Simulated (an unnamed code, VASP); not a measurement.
Sc2Ga4S: VASP beside the unnamed code

```
CELL_PARAMETERS angstrom
-3.81565 3.81565 4.80973
3.81565 -3.81565 4.80973
3.81565 3.81565 -4.80973
ATOMIC_POSITIONS crystal
Sc 0.75000 0.25000 0.50000
Sc 0.25000 0.75000 0.50000
Ga 0.50000 0.81089 0.31089
Ga 0.50000 0.18911 0.68911
Ga 0.81089 0.50000 0.31089
Ga 0.18911 0.50000 0.68911
S 0.50000 0.50000 0.00000
```

Alike in both runs: functional PBE; k mesh 4 × 4 × 4; occupations gaussian, width 0.2 eV; no spin polarisation.

The unnamed code relaxed the structure, and its values are those at the end. VASP's run is a single point on that final structure, the one shown.

|  | VASP | unnamed code |
| --- | --- | --- |
| version | VASP 6.6.1 | unnamed code |
| potentials or method | VASP PAW PBE potentials, release 64 (Sc_sv, Ga_d, S) | scalar-relativistic, plane waves, PAW |
| plane-wave cutoff (eV) | 520 | 420 |
| valence electrons in the cell | 80 | 80 |

The unnamed code gave:

```
gap on the k mesh at the Fermi level (eV) : none
pressure (GPa)                            : 0.2
rms of the force components (eV/Å)        : 0.004
```

Estimate VASP's values.

gap on the k mesh at the Fermi level (eV): none; pressure (GPa): 0.2; rms of the force components (eV/Å): 0.006.

A gap of «none» marks a metal or a gap that the smearing closes.

Cost of the runs:

|  | VASP | unnamed code |
| --- | --- | --- |
| wall time | not given | 74 s |
| run on | 1 core | 1 thread |
| processor | virtual AMD Turin | Intel Xeon Platinum 8488C (Sapphire Rapids) |
| launch command | `mpirun -np 1 vasp_std > vasp.out` | `dft run input.yaml --threads 1 --pin off --max-ram 2560MiB --backend cpu --events-out ev --progress --plain --runs-dir out` |

Each run was timed once on a host shared with other jobs, which can slow it. The unnamed code's time covers its whole relaxation, of 10 steps. The unnamed code was a development build.
